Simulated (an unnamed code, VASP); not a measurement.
## Two plane-wave programs on MgO

```xyz
4
Lattice="3.2945 0.0000 0.0000 -1.6473 2.8531 0.0000 0.0000 0.0000 17.5000" Properties=species:S:1:pos:R:3 pbc="T T T"
Mg    0.0000    1.9021    4.5000
Mg   -0.5491    2.8531    8.9000
O     1.6473    0.9510    4.5000
O     1.0982    1.9021    8.9000
```

Alike in both runs: task single point; functional PBE; dispersion D3(BJ); k mesh 9 × 9 × 1; occupations gaussian, width 0.05 eV; no spin polarisation.

|  | VASP | unnamed code |
| --- | --- | --- |
| version | VASP 6.6.1 | unnamed code |
| potentials or method | VASP PAW PBE potentials, release 64 (Mg, O), cutoff 520 eV | scalar-relativistic, plane waves, PAW |
| valence electrons in the cell | 16 | 32 |

|  | VASP | unnamed code | unnamed code less VASP |
| --- | --- | --- | --- |
| gap on the k mesh at the Fermi level (eV) | 2.99 | 3.00 | +0.013 |
| least direct gap on the mesh (eV) | 3.35 | 3.35 | +0.005 |
| rms of the force components (eV/Å) | 0.029 | 0.029 | -0.0002 |

VASP's potentials hold 16 valence electrons a cell and the unnamed code's 32, so a difference there can come from the potentials and not from the codes. The unnamed code's warnings: xc potential rough in thin density.

Time and hardware:

|  | VASP | unnamed code |
| --- | --- | --- |
| wall time | not given | 7 s |
| run on | 1 core | 1 thread |
| processor | AMD EPYC 7R43 (Zen 3) | Intel Xeon 6975P-C (Granite Rapids) |
| launch command | `mpirun -np 1 vasp_std > vasp.out` | `dft run input.yaml --threads 1 --pin off --max-ram 3072MiB --backend cpu --events-out ev --progress --plain --runs-dir out` |

Each time is that of a single run on a host shared with other jobs, which can slow it. A time includes anything else that the run computed. The unnamed code was a development build.
